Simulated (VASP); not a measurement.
Here is a VASP 6.6.1 calculation.

Contents of INCAR:

```
SYSTEM = NaLi5
PREC     = Accurate       ! precision mode
ENCUT    = 600            ! plane-wave cutoff, eV
EDIFF    = 1E-6           ! SCF threshold, eV
ISMEAR   = 0              ! smearing method
SIGMA    = 0.1            ! smearing width, eV
LREAL    = .False.        ! projectors in reciprocal space
LASPH    = .True.         ! aspherical terms in the spheres
NELM     = 80             ! most SCF steps
ALGO     = Fast           ! electronic algorithm
ISIF     = 4              ! what is computed and relaxed
LWAVE    = .False.        ! write WAVECAR
LCHARG   = .False.        ! write CHGCAR
GGA      = PE             ! functional
IBRION   = 2              ! ionic algorithm
NSW      = 50             ! ionic steps
EDIFFG   = -0.01          ! ionic threshold
```

Contents of KPOINTS:

```
Automatic mesh
0
Gamma
  8 8 8
  0 0 0
```

File POSCAR:

```
NaLi5
1.0
    4.9164166554      0.0000000000      0.0000000000
    0.0000000000      6.0161879011      2.4686731999
    0.0000000000     -6.0161879011      2.4686731999
Na Li
1 5
Direct
    0.0000000000      0.0833590875      0.0833590875
    0.0000000000      0.4104066031      0.7563122102
    0.0000000000      0.7563122102      0.4104066031
    0.5000000000      0.5832815343      0.5832815343
    0.5000000000      0.2610547217      0.9054323756
    0.5000000000      0.9054323756      0.2610547217
```

Potentials or basis: VASP PAW PBE potentials, release 64 (Na_pv, Li_sv).

The run is started by

```sh
$ cat potpaw_PBE.64/Na_pv/POTCAR potpaw_PBE.64/Li_sv/POTCAR > POTCAR
$ mpirun -np 1 vasp_std > vasp.out
```

Q: What does it give for the band gap on the k mesh?

A: Zero (bands 11 and 12 overlap by 2.15 eV).

Forces on the atoms (eV/Å):
```
Na   0.000  0.000  0.000
Li   0.000 -0.002  0.000
Li   0.000  0.002  0.000
Li   0.000  0.000  0.000
Li   0.000  0.002  0.000
Li   0.000 -0.002  0.000
```

Caveat: the relaxation stopped at its first step, so nothing moved.

Run time: the PBE cell relaxation behind this (6 atoms in its input) took 9 min of wall time on one MPI rank of Intel Xeon 6975P-C (Granite Rapids). The host was shared with other jobs, which can slow a run.
